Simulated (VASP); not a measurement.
# PtSe2 in VASP: single point with PBEsol+D4

Aim: the single point of PtSe2 with PBEsol+D4.

Everything below comes from runs of VASP 6.6.1. Logs are shortened: lines on timing, memory, paths and dates and some standing lists are left out, and cuts for length are marked.

### Step 1. The cell of the first run

The cell holds a sheet with vacuum, 3 atoms: a = 3.730 Å, b = 3.730 Å, c = 16.620 Å, α = 90.00°, β = 90.00°, γ = 120.00°.

### Step 2. Single point, PBEsol+D4

Input file INCAR:

```
SYSTEM = PtSe2
PREC     = Accurate       ! precision mode
ENCUT    = 400            ! plane-wave cutoff, eV
EDIFF    = 1E-6           ! SCF threshold, eV
ISMEAR   = 0              ! smearing method
SIGMA    = 0.03           ! smearing width, eV
LREAL    = .FALSE.        ! projectors in reciprocal space
LASPH    = .TRUE.         ! aspherical terms in the spheres
NELM     = 120            ! most SCF steps
ALGO     = Normal         ! electronic algorithm
ISIF     = 2              ! what is computed and relaxed
LWAVE    = .FALSE.        ! write WAVECAR
LCHARG   = .FALSE.        ! write CHGCAR
LDIPOL   = .TRUE.       
IDIPOL   = 3            
DIPOL    = 0.5 0.5 0.500
GGA      = PS             ! functional
IVDW     = 13             ! dispersion correction
NBANDS   = 18             ! bands
GGA_COMPAT= .FALSE.      
NELMDL   = -8
```

Input file KPOINTS:

```
Automatic mesh
0
G
  12 12 1
  0 0 0
```

Input file POSCAR:

```
PtSe2
1.0
    3.7300000000      0.0000000000      0.0000000000
   -1.8650000000      3.2302747561      0.0000000000
    0.0000000000      0.0000000000     16.6200000000
Se Pt
2 1
Direct
    0.3333330000      0.6666670000      0.4211793020
    0.6666670000      0.3333330000      0.5788206980
    0.0000000000      0.0000000000      0.5000000000
```

Potentials or basis: VASP PAW PBE potentials, release 64 (Se, Pt).

On the command line:

```bash
$ cat potpaw_PBE.64/Se/POTCAR potpaw_PBE.64/Pt/POTCAR > POTCAR
$ mpirun -np 1 vasp_std > vasp.out
```

OUTCAR:

```text
SYSTEM = PtSe2
   PREC = Accurate
   ENCUT = 400
   EDIFF = 1E-6
   ISMEAR = 0
   LREAL = .FALSE.
   LASPH = .TRUE.
   NELM = 120
   ISIF = 2
   GGA = PS
   IVDW = 13
   NELMDL = -8

 ion  position               nearest neighbor table
   1  0.333  0.667  0.421-   3 2.52   3 2.52   3 2.52
   2  0.667  0.333  0.579-   3 2.52   3 2.52   3 2.52
   3  0.000  0.000  0.500-   1 2.52   2 2.52   1 2.52   2 2.52   2 2.52   1 2.52

  LATTYP: Found a hexagonal cell.
 ALAT       =     3.7300000000
 C/A-ratio  =     4.4557640751

  Lattice vectors:

 A1 = (   3.7300000000,   0.0000000000,   0.0000000000)
 A2 = (  -1.8650000000,   3.2302747561,   0.0000000000)
 A3 = (   0.0000000000,   0.0000000000,  16.6200000000)

Analysis of symmetry for initial positions (statically):
=====================================================================
 Subroutine PRICEL returns:
 Original cell was already a primitive cell.

 Routine SETGRP: Setting up the symmetry group for a
 hexagonal supercell.

 Subroutine GETGRP returns: Found 12 space group operations
 (whereof 12 operations were pure point group operations)
 out of a pool of 24 trial point group operations.

The static configuration has the point symmetry D_3d.

Analysis of symmetry for dynamics (positions and initial velocities):
=====================================================================
 Subroutine PRICEL returns:
 Original cell was already a primitive cell.

 Routine SETGRP: Setting up the symmetry group for a
 hexagonal supercell.

 Subroutine GETGRP returns: Found 12 space group operations
 (whereof 12 operations were pure point group operations)
 out of a pool of 24 trial point group operations.

The dynamic configuration has the point symmetry D_3d.

 Subroutine INISYM returns: Found 12 space group operations
 (whereof 12 operations are pure point group operations),
 and found     1 'primitive' translations

----------------------------------------------------------------------------------------

                                     Primitive cell

  volume of cell :     200.2531

  direct lattice vectors                    reciprocal lattice vectors
     3.730000000  0.000000000  0.000000000     0.268096515  0.154785595  0.000000000
    -1.865000000  3.230274756  0.000000000     0.000000000  0.309571190  0.000000000
     0.000000000  0.000000000 16.620000000     0.000000000  0.000000000  0.060168472

  length of vectors
     3.730000000  3.730000000 16.620000000     0.309571190  0.309571190  0.060168472

  position of ions in fractional coordinates (direct lattice)
     0.333333000  0.666667000  0.421179302
     0.666667000  0.333333000  0.578820698
     0.000000000  0.000000000  0.500000000

  ion indices of the primitive-cell ions
   primitive index   ion index
                 1           1
                 2           2
                 3           3

----------------------------------------------------------------------------------------

 KPOINTS: Automatic mesh

Automatic generation of k-mesh.
 Grid dimensions read from file:
 generate k-points for:   12   12    1

 Generating k-lattice:

  Cartesian coordinates                     Fractional coordinates (reciprocal lattice)
     0.022341376  0.012898800  0.000000000     0.083333333  0.000000000  0.000000000
     0.000000000  0.025797599  0.000000000     0.000000000  0.083333333  0.000000000
     0.000000000  0.000000000  0.060168472     0.000000000  0.000000000  1.000000000

  Length of vectors
     0.025797599  0.025797599  0.060168472

  Shift w.r.t. Gamma in fractional coordinates (k-lattice)
     0.000000000  0.000000000  0.000000000

 Subroutine IBZKPT returns following result:
 ===========================================

 Found     19 irreducible k-points:

 Following reciprocal coordinates:
            Coordinates               Weight
  0.000000  0.000000  0.000000      1.000000
  0.083333  0.000000  0.000000      6.000000
  0.166667  0.000000  0.000000      6.000000
  0.250000  0.000000  0.000000      6.000000
  0.333333  0.000000  0.000000      6.000000
  0.416667  0.000000  0.000000      6.000000
[... 11 lines left out ...]
  0.333333  0.250000  0.000000     12.000000
  0.333333  0.333333  0.000000      2.000000
   k-points           NKPTS =     19   k-points in BZ     NKDIM =     19   number of bands    NBANDS=     18
   number of dos      NEDOS =    301   number of ions     NIONS =      3
   total plane-waves  NPLWV =  62208
   dimension x,y,z NGX =    24 NGY =   24 NGZ =  108
   dimension x,y,z NGXF=    48 NGYF=   48 NGZF=  216
   ions per type =               2   1
   NGX,Y,Z   is equivalent  to a cutoff of  10.70, 10.70, 10.80 a.u.
   NGXF,Y,Z  is equivalent  to a cutoff of  21.39, 21.39, 21.61 a.u.
 SYSTEM =  PtSe2
   PREC   = accura    normal or accurate (medium, high low for compatibility)
   ISTART =      0    job   : 0-new  1-cont  2-samecut
   ICHARG =      2    charge: 1-file 2-atom 10-const
   ISPIN  =      1    spin polarized calculation?
   LNONCOLLINEAR =      F non collinear calculations
   LSORBIT =      F    spin-orbit coupling
   LASPH  =      T    aspherical Exc in radial PAW
   ENCUT  =  400.0 eV  29.40 Ry    5.42 a.u.   6.08  6.08 27.10*2*pi/ulx,y,z
   NELM   =    120;   NELMIN=  2; NELMDL= -8     # of ELM steps
   EDIFF  = 0.1E-05   stopping-criterion for ELM
   LREAL  =      F    real-space projection
   EDIFFG = 0.1E-04   stopping-criterion for IOM
   NSW    =      0    number of steps for IOM
   IBRION =     -1    ionic relax: 0-MD 1-quasi-New 2-CG
   NFREE  =      0    steps in history (QN), initial steepest desc. (CG)
   ISIF   =      2    stress and relaxation
   ISYM   =      2    0-nonsym 1-usesym 2-fastsym
   POTIM  = 0.5000    time-step for ionic-motion
   TEBEG  =    0.0;   TEEND  =   0.0 temperature during run
   PSTRESS=    0.0 pullay stress
   NELECT =      22.0000    total number of electrons
   NUPDOWN=      -1.0000    fix difference up-down
   EMIN   =  10.00;   EMAX   =-10.00  energy-range for DOS
   EFERMI =   0.00;   METHOD = LEGACY
   ISMEAR =     0;   SIGMA  =   0.03  broadening in eV -4-tet -1-fermi 0-gaus
   EFERMI_NEDOS =   21; number of points for ismear=-14 and -15
   IALGO  =     38    algorithm
   IMIX   =      4    mixing-type and parameters
     AMIX     =   0.40;   BMIX     =  1.00
     AMIX_MAG =   1.60;   BMIX_MAG =  1.00
  volume/ion in A,a.u.               =      66.75       450.46
  Fermi-wavevector in a.u.,A,eV,Ry     =   0.784072  1.481681  8.364439  0.614769
  Thomas-Fermi vector in A             =   1.888130
   LORBIT       =      0    0 simple, 1 ext, 2 COOP (PROOUT), +10 PAW based schemes
   GGA     = PS    functional components
   LHFCALC =     F    Hartree Fock is set to
   AEXX    =    0.0000 exact exchange contribution
   IVDW    =    13    specifies the selected vdW correction
   LEPSILON=     F    determine dielectric tensor
   LRPA    =     F    only Hartree local field effects (RPA)
 non-spin polarized calculation
 Gauss-broadening in eV      SIGMA  =   0.03
  energy-cutoff  :      400.00
  volume of cell :      200.25
 maximum number of plane-waves:      3666
   NGX = 13   NGY = 13   NGZ = 55

 dipolmoment           0.000000      0.000000     -0.000000 electrons x Angstroem

 number of electron      21.9999988 magnetization

 dipolmoment           0.000000      0.000000      0.000000 electrons x Angstroem

 Free energy of the ion-electron system (eV)
  ---------------------------------------------------
  ext. energy  EPLUGINS =         0.00000000
  ---------------------------------------------------
  free energy    TOTEN  =       -15.76471687 eV

  energy without entropy =      -15.76471687  energy(sigma->0) =      -15.76471687

 E-fermi :  -2.2277     XC(G=0):  -4.0296

 val. band max:       -2.3917497160   @ k =   0.0833   0.0000   0.0000
 cond. band min:      -1.0206010902   @ k =   0.2500   0.0000   0.0000
 fundamental gap:      1.3711486258
 Fermi energy:        -2.2277474522

 k-point     1 :       0.0000    0.0000    0.0000
  band No.  band energies     occupation
      1     -16.4001      2.00000
      2     -14.5945      2.00000
      3      -7.4824      2.00000
      4      -7.4824      2.00000
      5      -7.4599      2.00000
      6      -5.2215      2.00000
[... 10 lines left out ...]
     17       3.4540      0.00000
     18       4.9463      0.00000

 k-point     2 :       0.0833    0.0000    0.0000
  band No.  band energies     occupation
      1     -16.3259      2.00000
      2     -14.5997      2.00000
      3      -7.4955      2.00000
      4      -7.4373      2.00000
      5      -7.3860      2.00000
      6      -5.3274      2.00000
[... 10 lines left out ...]
     17       3.6175      0.00000
     18       4.9382      0.00000

 k-point     3 :       0.1667    0.0000    0.0000
  band No.  band energies     occupation
      1     -16.1125      2.00000
      2     -14.6154      2.00000
      3      -7.5090      2.00000
      4      -7.3173      2.00000
      5      -7.1801      2.00000
      6      -5.7142      2.00000
[... 10 lines left out ...]
     17       4.1204      0.00000
     18       4.9904      0.00000

 k-point     4 :       0.2500    0.0000    0.0000
  band No.  band energies     occupation
      1     -15.7903      2.00000
      2     -14.6408      2.00000
      3      -7.5053      2.00000
      4      -7.1713      2.00000
      5      -6.9605      2.00000
      6      -6.2708      2.00000
[... 10 lines left out ...]
     17       4.6701      0.00000
     18       5.4082      0.00000

 k-point     5 :       0.3333    0.0000    0.0000
  band No.  band energies     occupation
      1     -15.4184      2.00000
      2     -14.6744      2.00000
      3      -7.7690      2.00000
      4      -7.0685      2.00000
      5      -6.9593      2.00000
      6      -6.2183      2.00000
[... 10 lines left out ...]
     17       4.7896      0.00000
     18       5.7369      0.00000

 k-point     6 :       0.4167    0.0000    0.0000
  band No.  band energies     occupation
      1     -15.0907      2.00000
      2     -14.7165      2.00000
      3      -8.2774      2.00000
      4      -7.0331      2.00000
      5      -6.6711      2.00000
      6      -6.0184      2.00000
[... 202 lines left out ...]
 k-point    16 :       0.4167    0.1667    0.0000
  band No.  band energies     occupation
      1     -14.8446      2.00000
      2     -14.7527      2.00000
      3      -8.2204      2.00000
      4      -7.1898      2.00000
      5      -6.4012      2.00000
      6      -5.9505      2.00000
[... 10 lines left out ...]
     17       5.9798      0.00000
     18       6.1322      0.00000

 k-point    17 :       0.2500    0.2500    0.0000
  band No.  band energies     occupation
      1     -14.9972      2.00000
      2     -14.7063      2.00000
      3      -7.7860      2.00000
      4      -7.2149      2.00000
      5      -6.8031      2.00000
      6      -6.0764      2.00000
[... 10 lines left out ...]
     17       6.4254      0.00000
     18       6.5564      0.00000

 k-point    18 :       0.3333    0.2500    0.0000
  band No.  band energies     occupation
      1     -14.8090      2.00000
      2     -14.7324      2.00000
      3      -7.8988      2.00000
      4      -7.2447      2.00000
      5      -6.8846      2.00000
      6      -5.9201      2.00000
[... 10 lines left out ...]
     17       6.2843      0.00000
     18       6.6772      0.00000

 k-point    19 :       0.3333    0.3333    0.0000
  band No.  band energies     occupation
      1     -14.7403      2.00000
      2     -14.7403      2.00000
      3      -7.6728      2.00000
      4      -7.2657      2.00000
      5      -7.2657      2.00000
      6      -5.8208      2.00000
[... 10 lines left out ...]
     17       6.4438      0.00000
     18       6.5648      0.00000

------------------------ aborting loop because EDIFF is reached ----------------------------------------

 vacuum level on the upper side and lower side of the slab       (xc-potential included)        -0.172        -0.172

  DFT-D4 for vdW energy calculation

  Edisp (eV):   -0.48589

  FORCE on cell =-STRESS in cart. coord.  units (eV):
  Direction    XX          YY          ZZ          XY          YZ          ZX
  --------------------------------------------------------------------------------------
  -------------------------------------------------------------------------------------
  Total      -1.83094    -1.83094    -1.05905     0.00000     0.00000    -0.00000
  in kB     -14.64895   -14.64895    -8.47317     0.00000     0.00000    -0.00000
  external pressure =      -12.59 kB  Pullay stress =        0.00 kB

 VOLUME and BASIS-vectors are now :
 -----------------------------------------------------------------------------
  energy-cutoff  :      400.00
  volume of cell :      200.25
      direct lattice vectors                 reciprocal lattice vectors
     3.730000000  0.000000000  0.000000000     0.268096515  0.154785595  0.000000000
    -1.865000000  3.230274756  0.000000000     0.000000000  0.309571190  0.000000000
     0.000000000  0.000000000 16.620000000     0.000000000  0.000000000  0.060168472

 POSITION                                       TOTAL-FORCE (eV/Angst)
 -----------------------------------------------------------------------------------
     -0.00000      2.15352      7.00000         0.000000      0.000000      0.393636
      1.86500      1.07676      9.62000        -0.000000     -0.000000     -0.393636
      0.00000      0.00000      8.31000         0.000000      0.000000      0.000000
 -----------------------------------------------------------------------------------
    total drift:                                0.000000      0.000000      0.000000

  FREE ENERGIE OF THE ION-ELECTRON SYSTEM (eV)
  ---------------------------------------------------
  free  energy   TOTEN  =       -16.2506052749 eV

  energy  without entropy=      -16.2506052749  energy(sigma->0) =      -16.25060527

 vacuum level on the upper side and lower side of the slab         3.245         3.245
```

It took 56 s on 1 thread of Intel Xeon (Emerald Rapids), shared host; peak memory 0.25 GiB.

What came out:

| Quantity | Value |
| --- | --- |
| Free energy | -16.2506 eV |
| Largest force | 0.394 eV/Å |
| Band gap on the k mesh | 1.37 eV (least direct gap 1.59 eV) |
| Dispersion energy per atom | -0.162 eV |

Forces in eV/Å, atoms in the order of the input:
```
Se   0.000  0.000  0.394
Se   0.000  0.000 -0.394
Pt   0.000  0.000  0.000
```

Caveat: the PAW data sets were made with another functional, which shifts forces and pressure a little; spin-orbit coupling is left out, which moves the levels of the heavy elements.
